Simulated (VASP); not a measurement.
Input of a VASP 6.6.1 run:

Contents of INCAR:

```
SYSTEM = Hg
PREC = Accurate
ENCUT = 500
EDIFF = 1E-6
ISMEAR = -1
SIGMA = 0.051703999572871064
LREAL = .False.
LASPH = .True.
NELM = 120
ALGO = Normal
ISIF = 2
LWAVE = .False.
LCHARG = .False.
GGA = PS
NBANDS = 25
GGA_COMPAT = .False.
```

The input KPOINTS:

```
Automatic mesh
0
Gamma
  6 6 6
  0 0 0
```

POSCAR

```
Hg
1.0
    4.5400020208      0.0000000000      0.0000000000
   -2.2700010104      3.9317570832      0.0000000000
    0.0000000000      0.0000000000      3.8700000000
Hg
3
Direct
    0.3333333333      0.6666666667      0.5000000000
    0.0000000000      0.0000000000      0.0000000000
    0.6666666667      0.3333333333      0.5000000000
```

Potentials or basis: VASP PAW PBE potentials, release 64 (Hg).

Run with:

```console
$ cat potpaw_PBE.64/Hg/POTCAR > POTCAR
$ mpirun -np 1 vasp_std > vasp.out
```

Predict the pressure.

8.4 GPa.

What does it give for the band gap on the k mesh?

Zero (bands 18 and 19 overlap by 6.14 eV).

Stress tensor (GPa, compression positive):
```
12.36  0.00  0.00
 0.00 12.36  0.00
 0.00  0.00  0.49
```

Caveat: the stress differs along the axes, from 0 to 12 GPa; the PAW data sets were made with another functional, which shifts forces and pressure a little; spin-orbit coupling is left out, which moves the levels of the heavy elements.

The PBEsol single point behind this (3 atoms in its input) needed 29 s of wall time on one MPI rank of Intel Xeon Platinum 8259CL (Skylake/Cascade Lake). The host was shared with other jobs, which can slow a run.
